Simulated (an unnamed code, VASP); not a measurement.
**Two plane-wave programs on AlP**

```
CELL_PARAMETERS angstrom
3.90100 0.00000 0.00000
-1.95050 3.37837 0.00000
0.00000 0.00000 28.00000
ATOMIC_POSITIONS crystal
Al 0.33333 0.66667 0.50000
P 0.66667 0.33333 0.50000
```

Alike in both runs: task single point; functional LDA; k mesh 9 × 9 × 1; occupations gaussian, width 0.02 eV; no spin polarisation.

|  | VASP | unnamed code |
| --- | --- | --- |
| version | VASP 6.6.1 | unnamed code |
| potentials or method | VASP PAW LDA potentials, release 64 (Al, P), cutoff 400 eV | scalar-relativistic, plane waves, PAW |
| valence electrons in the cell | 8 | 8 |

|  | VASP | unnamed code | unnamed code less VASP |
| --- | --- | --- | --- |
| gap on the k mesh at the Fermi level (eV) | 2.30 | 2.29 | -0.010 |
| least direct gap on the mesh (eV) | 2.59 | 2.59 | +0.003 |

The unnamed code warns that its potentials were made for another functional, while VASP's fit it. LDA's correlation is that of Perdew and Zunger in VASP and of Perdew and Wang (1992) in the unnamed code.

How long it took:

|  | VASP | unnamed code |
| --- | --- | --- |
| wall time | not given | 1.6 s |
| run on | 1 core | 1 thread |
| processor | Intel Xeon Platinum 8375C (Ice Lake) | AMD EPYC 9R45 (Zen 5) |
| launch command | `mpirun -np 1 vasp_std > vasp.out` | `dft run input.yaml --threads 1 --pin off --max-ram 3072MiB --backend cpu --events-out ev --progress --plain --runs-dir out` |

Each run was timed once on a host shared with other jobs, which can slow it. A run may also have computed things that aren't shown. The unnamed code was a development build. These times show the scale of the cost.
